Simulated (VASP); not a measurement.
# GaAs (F-43m) in VASP: single point with PBE

Aim: the single point of GaAs with PBE.

All numbers are computed with VASP 6.6.1; they aren't measurements. Logs are shortened: lines on timing, memory, paths and dates and some standing lists are left out, and cuts for length are marked.

## 1. The cell of the first run

Symmetry: F-43m, No. 216, cubic system. Conventional cell: a = 5.665 Å, b = 5.665 Å, c = 5.665 Å, α = 90.00°, β = 90.00°, γ = 90.00°. Within 3.2 Å of Ga (site symmetry -43m) lie 4 As at 2.45 Å. Within 3.2 Å of As (site symmetry -43m) lie 4 Ga at 2.45 Å.

## 2. Single point, PBE

File INCAR:

```
SYSTEM = GaAs
ALGO     = Normal         ! electronic algorithm
EDIFF    = 1E-6           ! SCF threshold, eV
ENCUT    = 500            ! plane-wave cutoff, eV
GGA      = PE             ! functional
GGA_COMPAT= .FALSE.      
ISIF     = 2              ! what is computed and relaxed
ISMEAR   = 0              ! smearing method
LASPH    = .TRUE.         ! aspherical terms in the spheres
LCHARG   = .FALSE.        ! write CHGCAR
LREAL    = .FALSE.        ! projectors in reciprocal space
LWAVE    = .FALSE.        ! write WAVECAR
NBANDS   = 16             ! bands
NELM     = 120            ! most SCF steps
PREC     = Accurate       ! precision mode
SIGMA    = 0.01           ! smearing width, eV
```

File KPOINTS:

```
k-points
0
G
  8 8 8
  0 0 0
```

File POSCAR:

```
GaAs
1.0
    0.0000000000      2.8324871016      2.8324871016
    2.8324871016      0.0000000000      2.8324871016
    2.8324871016      2.8324871016      0.0000000000
Ga As
1 1
Direct
    0.0000000000      0.0000000000      0.0000000000
    0.7499999996      0.7499999996      0.7499999996
```

Potentials or basis: VASP PAW PBE potentials, release 64 (Ga_d, As).

On the command line:

```console
> cat potpaw_PBE.64/Ga_d/POTCAR potpaw_PBE.64/As/POTCAR > POTCAR
> mpirun -np 1 vasp_std > vasp.out
```

OUTCAR:

```text
SYSTEM = GaAs
   EDIFF = 1E-6
   ENCUT = 500
   GGA = PE
   ISIF = 2
   ISMEAR = 0
   LASPH = .TRUE.
   LREAL = .FALSE.
   NELM = 120
   PREC = Accurate

 ion  position               nearest neighbor table
   1  0.000  0.000  0.000-   2 2.45   2 2.45   2 2.45   2 2.45
   2  0.750  0.750  0.750-   1 2.45   1 2.45   1 2.45   1 2.45

  LATTYP: Found a face centered cubic cell.
 ALAT       =     5.6649742032

  Lattice vectors:

 A1 = (   0.0000000000,   2.8324871016,   2.8324871016)
 A2 = (   2.8324871016,   0.0000000000,   2.8324871016)
 A3 = (   2.8324871016,   2.8324871016,   0.0000000000)

Analysis of symmetry for initial positions (statically):
=====================================================================
 Subroutine PRICEL returns:
 Original cell was already a primitive cell.

 Routine SETGRP: Setting up the symmetry group for a
 face centered cubic supercell.

 Subroutine GETGRP returns: Found 24 space group operations
 (whereof 24 operations were pure point group operations)
 out of a pool of 48 trial point group operations.

The static configuration has the point symmetry T_d .

Analysis of symmetry for dynamics (positions and initial velocities):
=====================================================================
 Subroutine PRICEL returns:
 Original cell was already a primitive cell.

 Routine SETGRP: Setting up the symmetry group for a
 face centered cubic supercell.

 Subroutine GETGRP returns: Found 24 space group operations
 (whereof 24 operations were pure point group operations)
 out of a pool of 48 trial point group operations.

The dynamic configuration has the point symmetry T_d .

 Subroutine INISYM returns: Found 24 space group operations
 (whereof 24 operations are pure point group operations),
 and found     1 'primitive' translations

----------------------------------------------------------------------------------------

                                     Primitive cell

  volume of cell :      45.4500

  direct lattice vectors                    reciprocal lattice vectors
     0.000000000  2.832487102  2.832487102    -0.176523310  0.176523310  0.176523310
     2.832487102  0.000000000  2.832487102     0.176523310 -0.176523310  0.176523310
     2.832487102  2.832487102  0.000000000     0.176523310  0.176523310 -0.176523310

  length of vectors
     4.005741674  4.005741674  4.005741674     0.305747342  0.305747342  0.305747342

  position of ions in fractional coordinates (direct lattice)
[... 79 lines left out ...]
   EDIFF  = 0.1E-05   stopping-criterion for ELM
   LREAL  =      F    real-space projection
   EDIFFG = 0.1E-04   stopping-criterion for IOM
   NSW    =      0    number of steps for IOM
   IBRION =     -1    ionic relax: 0-MD 1-quasi-New 2-CG
   NFREE  =      0    steps in history (QN), initial steepest desc. (CG)
   ISIF   =      2    stress and relaxation
   ISYM   =      2    0-nonsym 1-usesym 2-fastsym
   POTIM  = 0.5000    time-step for ionic-motion
   TEBEG  =    0.0;   TEEND  =   0.0 temperature during run
   PSTRESS=    0.0 pullay stress
   NELECT =      18.0000    total number of electrons
   NUPDOWN=      -1.0000    fix difference up-down
   EMIN   =  10.00;   EMAX   =-10.00  energy-range for DOS
   EFERMI =   0.00;   METHOD = LEGACY
   ISMEAR =     0;   SIGMA  =   0.01  broadening in eV -4-tet -1-fermi 0-gaus
   EFERMI_NEDOS =   21; number of points for ismear=-14 and -15
   IALGO  =     38    algorithm
   IMIX   =      4    mixing-type and parameters
     AMIX     =   0.40;   BMIX     =  1.00
     AMIX_MAG =   1.60;   BMIX_MAG =  1.00
  volume/ion in A,a.u.               =      22.72       153.36
  Fermi-wavevector in a.u.,A,eV,Ry     =   1.202230  2.271886 19.665290  1.445358
  Thomas-Fermi vector in A             =   2.338018
   LORBIT       =      0    0 simple, 1 ext, 2 COOP (PROOUT), +10 PAW based schemes
   GGA     = PE    functional components
   LHFCALC =     F    Hartree Fock is set to
   AEXX    =    0.0000 exact exchange contribution
   IVDW    =     0    specifies the selected vdW correction
   LEPSILON=     F    determine dielectric tensor
   LRPA    =     F    only Hartree local field effects (RPA)
 non-spin polarized calculation
 Gauss-broadening in eV      SIGMA  =   0.01
  energy-cutoff  :      500.00
  volume of cell :       45.45
 maximum number of plane-waves:      1174
 NGX is ok and might be reduce to    30

 number of electron      17.9999991 magnetization

 Free energy of the ion-electron system (eV)
  ---------------------------------------------------
  ext. energy  EPLUGINS =         0.00000000
  ---------------------------------------------------
  free energy    TOTEN  =        -8.25248335 eV

  energy without entropy =       -8.25248335  energy(sigma->0) =       -8.25248335

 E-fermi :   3.9748     XC(G=0):  -9.5606

 val. band max:        3.8769064099   @ k =   0.0000   0.0000   0.0000
 cond. band min:       4.3518596451   @ k =   0.0000   0.0000   0.0000
 fundamental gap:      0.4749532352
 Fermi energy:         3.9748196073

 k-point     1 :       0.0000    0.0000    0.0000
  band No.  band energies     occupation
      1     -10.9216      2.00000
      2     -10.9216      2.00000
      3     -10.9216      2.00000
      4     -10.8439      2.00000
      5     -10.8439      2.00000
      6      -8.8059      2.00000
[... 433 lines left out ...]
      3     -10.8899      2.00000
      4     -10.8481      2.00000
      5     -10.8404      2.00000
      6      -6.7206      2.00000
[... 8 lines left out ...]
     15      15.4713      0.00000
     16      15.9779      0.00000

 [... further k-points ...]

------------------------ aborting loop because EDIFF is reached ----------------------------------------

  FORCE on cell =-STRESS in cart. coord.  units (eV):
  Direction    XX          YY          ZZ          XY          YZ          ZX
  --------------------------------------------------------------------------------------
  -------------------------------------------------------------------------------------
  Total        0.8475510      0.8475510      0.8475510      0.0000000      0.0000000     -0.0000000
  in kB       29.8773863     29.8773863     29.8773863      0.0000000      0.0000000     -0.0000000
  external PRESSURE =      29.8773863 kB  Pullay stress =       0.0000000 kB

 VOLUME and BASIS-vectors are now :
 -----------------------------------------------------------------------------
  energy-cutoff  :      500.00
  volume of cell :       45.45
      direct lattice vectors                 reciprocal lattice vectors
     0.000000000  2.832487102  2.832487102    -0.176523310  0.176523310  0.176523310
     2.832487102  0.000000000  2.832487102     0.176523310 -0.176523310  0.176523310
     2.832487102  2.832487102  0.000000000     0.176523310  0.176523310 -0.176523310

 POSITION                                       TOTAL-FORCE (eV/Angst)
 -----------------------------------------------------------------------------------
      0.00000      0.00000      0.00000         0.000000     -0.000000      0.000000
      4.24873      4.24873      4.24873         0.000000      0.000000     -0.000000
 -----------------------------------------------------------------------------------
    total drift:                                0.000000      0.000000      0.000000

  FREE ENERGIE OF THE ION-ELECTRON SYSTEM (eV)
  ---------------------------------------------------
  free  energy   TOTEN  =        -8.2524833539 eV

  energy  without entropy=       -8.2524833539  energy(sigma->0) =       -8.25248335
```

OSZICAR:

```text
N       E                     dE             d eps       ncg     rms          rms(c)
DAV:   1     0.850066083371E+02    0.85007E+02   -0.87931E+03   928   0.154E+03
DAV:   2    -0.182710176767E+01   -0.86834E+02   -0.83047E+02  1056   0.309E+02
DAV:   3    -0.831371955671E+01   -0.64866E+01   -0.64679E+01  1128   0.659E+01
DAV:   4    -0.841033635917E+01   -0.96617E-01   -0.96609E-01  1176   0.896E+00
DAV:   5    -0.841172384895E+01   -0.13875E-02   -0.13875E-02  1144   0.978E-01    0.288E+00
DAV:   6    -0.827061762332E+01    0.14111E+00   -0.21132E-01  1416   0.786E+00    0.174E+00
DAV:   7    -0.825111145631E+01    0.19506E-01   -0.63032E-02  1136   0.180E+00    0.560E-01
DAV:   8    -0.825196482893E+01   -0.85337E-03   -0.10294E-02  1104   0.114E+00    0.108E-01
DAV:   9    -0.825236559658E+01   -0.40077E-03   -0.93760E-04  1120   0.357E-01    0.507E-02
DAV:  10    -0.825243221373E+01   -0.66617E-04   -0.71736E-05  1208   0.872E-02    0.275E-02
DAV:  11    -0.825248305306E+01   -0.50839E-04   -0.71129E-05  1040   0.628E-02    0.306E-03
DAV:  12    -0.825248335390E+01   -0.30084E-06   -0.10955E-06  1000   0.151E-02
   1 F= -.82524834E+01 E0= -.82524834E+01  d E =-.764394E-46
```

It took 17 s on 1 thread of Intel Xeon (Emerald Rapids), shared host; peak memory 0.18 GiB.

What came out:

```yaml
Free_energy: -8.2525 eV
Pressure: 3.0 GPa
Band_gap_on_the_k_mesh: 0.47 eV
```

Caveat: semilocal functionals underestimate gaps, and a narrow one can read as zero.
